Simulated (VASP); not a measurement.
# TiO2 (I4_1/amd) in VASP: a series of runs

Runs on TiO2. Level: PBE. Tasks: single point.

Program: VASP 6.6.1. These are calculated values, not measurements. Logs are shortened: lines on timing, memory, paths and dates and some standing lists are left out, and cuts for length are marked.

### 1 The cell of the first run

It takes space group I4_1/amd (No. 141, tetragonal). The conventional cell has a = 3.789 Å, b = 3.789 Å, c = 9.537 Å, α = 90.00°, β = 90.00°, γ = 90.00°. Ti (site symmetry -4m2) has 6 O at 1.94 to 1.98 Å within 2.6 Å. Within 2.6 Å of O (site symmetry 2mm) lie 3 Ti at 1.94 to 1.98 Å and 2 O at 2.47 Å.

### 2 Single point, PBE

File INCAR:

```
SYSTEM = TiO2
PREC     = Accurate       ! precision mode
ENCUT    = 600            ! plane-wave cutoff, eV
EDIFF    = 1E-6           ! SCF threshold, eV
ISMEAR   = 0              ! smearing method
SIGMA    = 0.1            ! smearing width, eV
LREAL    = .False.        ! projectors in reciprocal space
LASPH    = .True.         ! aspherical terms in the spheres
NELM     = 120            ! most SCF steps
ALGO     = Normal         ! electronic algorithm
ISIF     = 2              ! what is computed and relaxed
LWAVE    = .False.        ! write WAVECAR
LCHARG   = .False.        ! write CHGCAR
GGA      = PE             ! functional
NBANDS   = 33             ! bands
GGA_COMPAT= .False.
```

File KPOINTS:

```
Automatic mesh
0
Gamma
  6 6 6
  0 0 0
```

File POSCAR:

```
TiO2
1.0
   -1.8946000000      1.8946000000      4.7685000000
    1.8946000000     -1.8946000000      4.7685000000
    1.8946000000      1.8946000000     -4.7685000000
Ti O
2 4
Direct
    0.0000000000      0.0000000000      0.0000000000
    0.7500000000      0.2500000000      0.5000000000
    0.2079000000      0.2079000000      0.0000000000
    0.9579000000      0.4579000000      0.5000000000
    0.5421000000      0.0421000000      0.5000000000
    0.7921000000      0.7921000000      0.0000000000
```

Potentials or basis: VASP PAW PBE potentials, release 64 (Ti_sv, O).

Command:

```sh
> cat potpaw_PBE.64/Ti_sv/POTCAR potpaw_PBE.64/O/POTCAR > POTCAR
> mpirun -np 1 vasp_std > vasp.out
```

OUTCAR:

```text
SYSTEM = TiO2
   PREC = Accurate
   ENCUT = 600
   EDIFF = 1E-6
   ISMEAR = 0
   LREAL = .False.
   LASPH = .True.
   NELM = 120
   ISIF = 2
   GGA = PE

 ion  position               nearest neighbor table
   1  0.000  0.000  0.000-   4 1.94   5 1.94   5 1.94   4 1.94   3 1.98   6 1.98
   2  0.750  0.250  0.500-   3 1.94   6 1.94   6 1.94   3 1.94   4 1.98   5 1.98
   3  0.208  0.208  0.000-   2 1.94   2 1.94   1 1.98
   4  0.958  0.458  0.500-   1 1.94   1 1.94   2 1.98
   5  0.542  0.042  0.500-   1 1.94   1 1.94   2 1.98
   6  0.792  0.792  0.000-   2 1.94   2 1.94   1 1.98

  LATTYP: Found a body centered tetragonal cell.
 ALAT       =     3.7892000000
 C/A-ratio  =     2.5168901087

  Lattice vectors:

 A1 = (  -1.8946000000,   1.8946000000,   4.7685000000)
 A2 = (   1.8946000000,  -1.8946000000,   4.7685000000)
 A3 = (   1.8946000000,   1.8946000000,  -4.7685000000)

Analysis of symmetry for initial positions (statically):
=====================================================================
 Subroutine PRICEL returns:
 Original cell was already a primitive cell.

 Routine SETGRP: Setting up the symmetry group for a
 body centered tetragonal supercell.

 Subroutine GETGRP returns: Found 16 space group operations
 (whereof  8 operations were pure point group operations)
 out of a pool of 16 trial point group operations.

The static configuration has the point symmetry D_2d.
 The point group associated with its full space group is D_4h.

Analysis of symmetry for dynamics (positions and initial velocities):
=====================================================================
 Subroutine PRICEL returns:
 Original cell was already a primitive cell.

 Routine SETGRP: Setting up the symmetry group for a
 body centered tetragonal supercell.

 Subroutine GETGRP returns: Found 16 space group operations
 (whereof  8 operations were pure point group operations)
 out of a pool of 16 trial point group operations.

The dynamic configuration has the point symmetry D_2d.
 The point group associated with its full space group is D_4h.

 Subroutine INISYM returns: Found 16 space group operations
 (whereof  8 operations are pure point group operations),
 and found     1 'primitive' translations

----------------------------------------------------------------------------------------

                                     Primitive cell

  volume of cell :      68.4663

  direct lattice vectors                    reciprocal lattice vectors
    -1.894600000  1.894600000  4.768500000     0.000000000  0.263907949  0.104854776
     1.894600000 -1.894600000  4.768500000     0.263907949  0.000000000  0.104854776
     1.894600000  1.894600000 -4.768500000     0.263907949  0.263907949  0.000000000

  length of vectors
     5.469699313  5.469699313  5.469699313     0.283975227  0.283975227  0.373222201

  position of ions in fractional coordinates (direct lattice)
     0.000000000  0.000000000  0.000000000
     0.750000000  0.250000000  0.500000000
     0.207900000  0.207900000  0.000000000
     0.957900000  0.457900000  0.500000000
     0.542100000  0.042100000  0.500000000
     0.792100000  0.792100000  0.000000000

  ion indices of the primitive-cell ions
   primitive index   ion index
                 1           1
                 2           2
                 3           3
                 4           4
                 5           5
                 6           6

----------------------------------------------------------------------------------------

 KPOINTS: Automatic mesh

Automatic generation of k-mesh.
 Grid dimensions read from file:
 generate k-points for:    6    6    6

 Generating k-lattice:

  Cartesian coordinates                     Fractional coordinates (reciprocal lattice)
     0.000000000  0.043984658  0.017475796     0.166666667  0.000000000  0.000000000
     0.043984658  0.000000000  0.017475796     0.000000000  0.166666667  0.000000000
     0.043984658  0.043984658  0.000000000     0.000000000  0.000000000  0.166666667

  Length of vectors
     0.047329205  0.047329205  0.062203700

  Shift w.r.t. Gamma in fractional coordinates (k-lattice)
     0.000000000  0.000000000  0.000000000

 Subroutine IBZKPT returns following result:
 ===========================================

 Found     30 irreducible k-points:

 Following reciprocal coordinates:
            Coordinates               Weight
  0.000000  0.000000  0.000000      1.000000
  0.166667 -0.000000  0.000000      8.000000
  0.333333  0.000000 -0.000000      8.000000
  0.500000 -0.000000  0.000000      4.000000
  0.166667  0.166667  0.000000      8.000000
  0.333333  0.166667  0.000000     16.000000
[... 16 lines left out ...]
 -0.333333 -0.333333  0.166667      8.000000
 -0.166667 -0.333333  0.166667      8.000000
 [... further k-points ...]
   k-points           NKPTS =     30   k-points in BZ     NKDIM =     30   number of bands    NBANDS=     33
   number of dos      NEDOS =    301   number of ions     NIONS =      6
   total plane-waves  NPLWV = 110592
   dimension x,y,z NGX =    48 NGY =   48 NGZ =   48
   dimension x,y,z NGXF=    96 NGYF=   96 NGZF=   96
   ions per type =               2   4
   NGX,Y,Z   is equivalent  to a cutoff of  14.59, 14.59, 14.59 a.u.
   NGXF,Y,Z  is equivalent  to a cutoff of  29.18, 29.18, 29.18 a.u.
 SYSTEM =  TiO2
   PREC   = accura    normal or accurate (medium, high low for compatibility)
   ISTART =      0    job   : 0-new  1-cont  2-samecut
   ICHARG =      2    charge: 1-file 2-atom 10-const
   ISPIN  =      1    spin polarized calculation?
   LNONCOLLINEAR =      F non collinear calculations
   LSORBIT =      F    spin-orbit coupling
   LASPH  =      T    aspherical Exc in radial PAW
   ENCUT  =  600.0 eV  44.10 Ry    6.64 a.u.  10.92 10.92 10.92*2*pi/ulx,y,z
   NELM   =    120;   NELMIN=  2; NELMDL= -5     # of ELM steps
   EDIFF  = 0.1E-05   stopping-criterion for ELM
   LREAL  =      F    real-space projection
   EDIFFG = 0.1E-04   stopping-criterion for IOM
   NSW    =      0    number of steps for IOM
   IBRION =     -1    ionic relax: 0-MD 1-quasi-New 2-CG
   NFREE  =      0    steps in history (QN), initial steepest desc. (CG)
   ISIF   =      2    stress and relaxation
   ISYM   =      2    0-nonsym 1-usesym 2-fastsym
   POTIM  = 0.5000    time-step for ionic-motion
   TEBEG  =    0.0;   TEEND  =   0.0 temperature during run
   PSTRESS=    0.0 pullay stress
   NELECT =      48.0000    total number of electrons
   NUPDOWN=      -1.0000    fix difference up-down
   EMIN   =  10.00;   EMAX   =-10.00  energy-range for DOS
   EFERMI =   0.00;   METHOD = LEGACY
   ISMEAR =     0;   SIGMA  =   0.10  broadening in eV -4-tet -1-fermi 0-gaus
   EFERMI_NEDOS =   21; number of points for ismear=-14 and -15
   IALGO  =     38    algorithm
   IMIX   =      4    mixing-type and parameters
     AMIX     =   0.40;   BMIX     =  1.00
     AMIX_MAG =   1.60;   BMIX_MAG =  1.00
  volume/ion in A,a.u.               =      11.41        77.01
  Fermi-wavevector in a.u.,A,eV,Ry     =   1.454330  2.748285 28.777352  2.115076
  Thomas-Fermi vector in A             =   2.571493
   LORBIT       =      0    0 simple, 1 ext, 2 COOP (PROOUT), +10 PAW based schemes
   GGA     = PE    functional components
   LHFCALC =     F    Hartree Fock is set to
   AEXX    =    0.0000 exact exchange contribution
   IVDW    =     0    specifies the selected vdW correction
   LEPSILON=     F    determine dielectric tensor
   LRPA    =     F    only Hartree local field effects (RPA)
 non-spin polarized calculation
 Gauss-broadening in eV      SIGMA  =   0.10
  energy-cutoff  :      600.00
  volume of cell :       68.47
 maximum number of plane-waves:      2314
 NGX is ok and might be reduce to    48

 number of electron      47.9999998 magnetization

 Free energy of the ion-electron system (eV)
  ---------------------------------------------------
  ext. energy  EPLUGINS =         0.00000000
  ---------------------------------------------------
  free energy    TOTEN  =       -53.84619120 eV

  energy without entropy =      -53.84619120  energy(sigma->0) =      -53.84619120

 E-fermi :   3.9115     XC(G=0): -10.7101

 val. band max:        3.3110698027   @ k =   0.5000   0.5000   0.0000
 cond. band min:       5.4514323344   @ k =   0.0000   0.0000   0.0000
 fundamental gap:      2.1403625317
 Fermi energy:         3.9114890486

 k-point     1 :       0.0000    0.0000    0.0000
  band No.  band energies     occupation
      1     -53.0573      2.00000
      2     -52.9983      2.00000
      3     -29.5176      2.00000
      4     -29.2803      2.00000
      5     -29.2803      2.00000
      6     -29.2100      2.00000
[... 25 lines left out ...]
     32       8.6241      0.00000
     33       8.6271      0.00000

 k-point     2 :       0.1667   -0.0000    0.0000
  band No.  band energies     occupation
      1     -53.0539      2.00000
      2     -53.0006      2.00000
      3     -29.5103      2.00000
      4     -29.3132      2.00000
      5     -29.2827      2.00000
      6     -29.2229      2.00000
[... 25 lines left out ...]
     32       8.9018      0.00000
     33       9.2350      0.00000

 k-point     3 :       0.3333    0.0000   -0.0000
  band No.  band energies     occupation
      1     -53.0457      2.00000
      2     -53.0067      2.00000
      3     -29.4962      2.00000
      4     -29.3761      2.00000
      5     -29.2868      2.00000
      6     -29.2416      2.00000
[... 25 lines left out ...]
     32       9.2673      0.00000
     33       9.7325      0.00000

 k-point     4 :       0.5000   -0.0000    0.0000
  band No.  band energies     occupation
      1     -53.0404      2.00000
      2     -53.0109      2.00000
      3     -29.4880      2.00000
      4     -29.4093      2.00000
      5     -29.2886      2.00000
      6     -29.2456      2.00000
[... 673 lines left out ...]
     32       9.3231      0.00000
     33       9.5366      0.00000

 k-point    23 :      -0.3333   -0.3333    0.1667
  band No.  band energies     occupation
      1     -53.0395      2.00000
      2     -53.0140      2.00000
      3     -29.4406      2.00000
      4     -29.3546      2.00000
      5     -29.3069      2.00000
      6     -29.2412      2.00000
[... 25 lines left out ...]
     32       9.3116      0.00000
     33       9.7239      0.00000

 k-point    24 :      -0.1667   -0.3333    0.1667
  band No.  band energies     occupation
      1     -53.0468      2.00000
      2     -53.0078      2.00000
      3     -29.4668      2.00000
      4     -29.3274      2.00000
      5     -29.2921      2.00000
      6     -29.2164      2.00000
[... 25 lines left out ...]
     32       9.0319      0.00000
     33       9.1401      0.00000

 [... further k-points ...]

------------------------ aborting loop because EDIFF is reached ----------------------------------------

  FORCE on cell =-STRESS in cart. coord.  units (eV):
  Direction    XX          YY          ZZ          XY          YZ          ZX
  --------------------------------------------------------------------------------------
  -------------------------------------------------------------------------------------
  Total        1.7797779      1.7797779      2.3767539      0.0000000      0.0000000      0.0000000
  in kB       41.6485178     41.6485178     55.6183300      0.0000000      0.0000000      0.0000000
  external PRESSURE =      46.3051219 kB  Pullay stress =       0.0000000 kB

 VOLUME and BASIS-vectors are now :
 -----------------------------------------------------------------------------
  energy-cutoff  :      600.00
  volume of cell :       68.47
      direct lattice vectors                 reciprocal lattice vectors
    -1.894600000  1.894600000  4.768500000     0.000000000  0.263907949  0.104854776
     1.894600000 -1.894600000  4.768500000     0.263907949  0.000000000  0.104854776
     1.894600000  1.894600000 -4.768500000     0.263907949  0.263907949  0.000000000

 POSITION                                       TOTAL-FORCE (eV/Angst)
 -----------------------------------------------------------------------------------
      0.00000      0.00000      0.00000        -0.000000     -0.000000     -0.000000
      0.00000      1.89460      2.38425        -0.000000     -0.000000     -0.000000
      0.00000      0.00000      1.98274         0.000000      0.000000      0.108746
      0.00000      1.89460      4.36699        -0.000000     -0.000000      0.108746
      0.00000      1.89460      0.40151         0.000000      0.000000     -0.108746
      0.00000      0.00000      7.55426         0.000000      0.000000     -0.108746
 -----------------------------------------------------------------------------------
    total drift:                               -0.000000     -0.000000      0.000000

  FREE ENERGIE OF THE ION-ELECTRON SYSTEM (eV)
  ---------------------------------------------------
  free  energy   TOTEN  =       -53.8461911968 eV

  energy  without entropy=      -53.8461911968  energy(sigma->0) =      -53.84619120
```

Wall time 4.4 min (1 thread of AMD EPYC 7R13 (Zen 3), shared host); peak memory 0.31 GiB.

What came out:

| Item | Value |
| --- | --- |
| Free energy | -53.8462 eV |
| Pressure | 4.6 GPa |
| Largest force | 0.109 eV/Å |
| Band gap on the k mesh | 2.14 eV (least direct gap 2.44 eV) |

Forces on the atoms (eV/Å):
```
Ti   0.000  0.000  0.000
Ti   0.000  0.000  0.000
O    0.000  0.000  0.109
O    0.000  0.000  0.109
O    0.000  0.000 -0.109
O    0.000  0.000 -0.109
```

Levels at points of the mesh, in eV from the valence-band top:
| k point | band 20 | band 21 | band 22 | band 23 | band 24 | band 25 | band 26 | band 27 | band 28 | band 29 |
| --- | --- | --- | --- | --- | --- | --- | --- | --- | --- | --- |
| (0.00, 0.00, 0.00) | -0.73 | -0.72 | -0.72 | -0.42 | -0.42 | 2.14 | 2.87 | 4.01 | 4.01 | 4.04 |
| (0.50, 0.00, 0.00) | -1.92 | -1.91 | -0.90 | -0.80 | -0.60 | 3.25 | 3.57 | 3.58 | 3.67 | 4.30 |
| (0.50, 0.50, 0.00) | -2.60 | -2.01 | -2.01 | 0.00 | 0.00 | 3.36 | 3.36 | 3.83 | 3.83 | 4.90 |
| (0.50, 0.50, 0.50) | -1.30 | -1.22 | -1.22 | -0.08 | -0.08 | 2.49 | 2.49 | 3.79 | 3.79 | 4.28 |

Caveat: the cell stands under pressure. A hybrid or GW would open this gap; PBE tends to underestimate it.

### 3 Single point, PBE

This run uses another cell than the first one, of 11.67 Å³/atom.

File INCAR:

```
SYSTEM = TiO2
PREC = Accurate ; ENCUT = 600
EDIFF = 1E-6 ; ISMEAR = 0
SIGMA = 0.02 ; LREAL = .FALSE.
LASPH = .TRUE. ; NELM = 120
ALGO = Normal ; ISIF = 2
LWAVE = .FALSE. ; LCHARG = .FALSE.
GGA = PE ; NBANDS = 33
GGA_COMPAT = .FALSE.
```

File KPOINTS:

```
Automatic mesh
0
G
  10 10 10
  0 0 0
```

File POSCAR:

```
TiO2
1.0
   -1.8992809545      1.8992809545      4.8512391955
    1.8992809545     -1.8992809545      4.8512391955
    1.8992809545      1.8992809545     -4.8512391955
Ti O
2 4
Direct
    0.0000000000      0.0000000000      0.0000000000
    0.7500000000      0.2500000000      0.5000000000
    0.2064183713      0.2064183713      0.0000000000
    0.9564183713      0.4564183713      0.5000000000
    0.5435816287      0.0435816287      0.5000000000
    0.7935816287      0.7935816287      0.0000000000
```

Potentials or basis: VASP PAW PBE potentials, release 64 (Ti_sv, O).

Command:

```sh
> cat potpaw_PBE.64/Ti_sv/POTCAR potpaw_PBE.64/O/POTCAR > POTCAR
> mpirun -np 1 vasp_std > vasp.out
```

It took 14 min on 1 thread of AMD EPYC 7R13 (Zen 3), shared host; peak memory 0.44 GiB.

Results (log left out):

```
Free energy            : -53.8734 eV
Pressure               : 0.5 GPa
Largest force          : 0.019 eV/Å
Band gap on the k mesh : 2.11 eV (least direct gap 2.41 eV)
```

Forces on the atoms (eV/Å):
```
Ti   0.000  0.000  0.000
Ti   0.000  0.000  0.000
O    0.000  0.000  0.019
O    0.000  0.000  0.019
O    0.000  0.000 -0.019
O    0.000  0.000 -0.019
```

Levels at points of the mesh, in eV from the valence-band top:
```
           k point  band 20  band 21  band 22  band 23  band 24  band 25  band 26  band 27  band 28  band 29
(0.00, 0.00, 0.00)    -0.79    -0.79    -0.78    -0.41    -0.41     2.11     2.78     3.97     3.97     3.98
(0.50, 0.00, 0.00)    -1.89    -1.87    -0.87    -0.84    -0.63     3.19     3.46     3.52     3.52     4.20
(0.50, 0.50, 0.00)    -2.56    -1.97    -1.97    -0.04    -0.04     3.21     3.21     3.69     3.69     4.78
(0.50, 0.50, 0.50)    -1.32    -1.23    -1.23    -0.09    -0.09     2.44     2.44     3.70     3.70     4.26
```
